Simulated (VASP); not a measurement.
Write the native input for VASP 6.6.1 that does the following.

- Task: single point
- Functional: PBE
- Potentials or basis: VASP PAW PBE potentials, release 64 (Ga_d, P)
- Cutoff: 500 eV
- k mesh: 4 × 4 × 4
- Occupations: gaussian, width 0.1 eV
- Spin: no spin polarisation
- Dipole correction: no
- Further INCAR settings: ALGO = Normal; EDIFF = 1e-06; NBANDS = 32

The structure of GaP2 lies in POSCAR:

```
GaP2
1.0
   -3.1644635749      3.1644635749      2.6341031416
    3.1644635749     -3.1644635749      2.6341031416
    3.1644635749      3.1644635749     -2.6341031416
Ga P
2 4
Direct
    0.2500000000      0.2500000000      0.0000000000
    0.7500000000      0.7500000000      0.0000000000
    0.6670000000      0.1670000000      0.8340000000
    0.1670000000      0.3330000000      0.5000000000
    0.3330000000      0.8330000000      0.1660000000
    0.8330000000      0.6670000000      0.5000000000
```

The input as run:

INCAR

```
SYSTEM = GaP2
PREC     = Accurate       ! precision mode
ENCUT    = 500            ! plane-wave cutoff, eV
EDIFF    = 1E-6           ! SCF threshold, eV
ISMEAR   = 0              ! smearing method
SIGMA    = 0.1            ! smearing width, eV
LREAL    = .False.        ! projectors in reciprocal space
LASPH    = .True.         ! aspherical terms in the spheres
NELM     = 120            ! most SCF steps
ALGO     = Normal         ! electronic algorithm
ISIF     = 2              ! what is computed and relaxed
LWAVE    = .False.        ! write WAVECAR
LCHARG   = .True.         ! write CHGCAR
GGA      = PE             ! functional
LELF     = .True.         ! ELF
LVHAR    = .True.       
NBANDS   = 32             ! bands
GGA_COMPAT= .False.
```

KPOINTS

```
regular mesh
0
Gamma
  4 4 4
  0 0 0
```

Potentials or basis: VASP PAW PBE potentials, release 64 (Ga_d, P).

Command:

```bash
$ cat potpaw_PBE.64/Ga_d/POTCAR potpaw_PBE.64/P/POTCAR > POTCAR
$ mpirun -np 1 vasp_std > vasp.out
```

It gave:

```json
{"Pressure": "-2.4 GPa", "Largest force": "0.349 eV/Å", "Band gap on the k mesh": "zero (bands 23 and 24 overlap by 1.83 eV)"}
```

Caveat: the k points lie up to 0.39 Å⁻¹ apart, too coarse for converged energies and pressures of a metal.

Run time: 37 s on 1 thread of Intel Xeon 8481C (shared host), peak memory 0.24 GiB.
